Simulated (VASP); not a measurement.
Wanted: the native input for a VASP 6.6.1 run.

* Task: single point
* Functional: PBE
* Potentials or basis: VASP PAW PBE potentials, release 64 (Li_sv, Y_sv, P)
* Cutoff: 750 eV
* k mesh: 6 × 6 × 4
* Occupations: gaussian, width 0.1 eV
* Spin: no spin polarisation
* Dipole correction: no
* Further INCAR settings: ALGO = Normal; EDIFF = 1e-06; NBANDS = 16

The structure of LiYP lies in POSCAR:

```
LiYP
1.0
    4.0188604162      0.0000000000      0.0000000000
   -2.0094302081      3.4804352147      0.0000000000
    0.0000000000      0.0000000000      3.8851196299
Li Y P
1 1 1
Direct
    0.6666666667      0.3333333333      0.5000000000
    0.3333333333      0.6666666667      0.0000000000
    0.0000000000      0.0000000000      0.5000000000
```

These files were run (other wordings do the same):

INCAR

```
ALGO = Normal
EDIFF = 1E-6
ENCUT = 750
GGA = PE
GGA_COMPAT = F
ISIF = 2
ISMEAR = 0
LASPH = T
LCHARG = F
LREAL = F
LWAVE = F
NBANDS = 16
NELM = 120
PREC = Accurate
SIGMA = 0.1
```

KPOINTS

```
k-points
0
Gamma
  6 6 4
```

Potentials or basis: VASP PAW PBE potentials, release 64 (Li_sv, Y_sv, P).

The run is started by

```sh
$ cat potpaw_PBE.64/Li_sv/POTCAR potpaw_PBE.64/Y_sv/POTCAR potpaw_PBE.64/P/POTCAR > POTCAR
$ mpirun -np 1 vasp_std > vasp.out
```

It gave:

```
Pressure               : -0.1 GPa
Band gap on the k mesh : zero (an odd number of electrons rules out a gap without spin polarisation)
```

Caveat: the k points lie up to 0.40 Å⁻¹ apart, too coarse for converged energies and pressures of a metal.

Wall time 19 s on 1 thread of Intel Xeon 8481C, with other jobs on the host, peak memory 0.24 GiB.
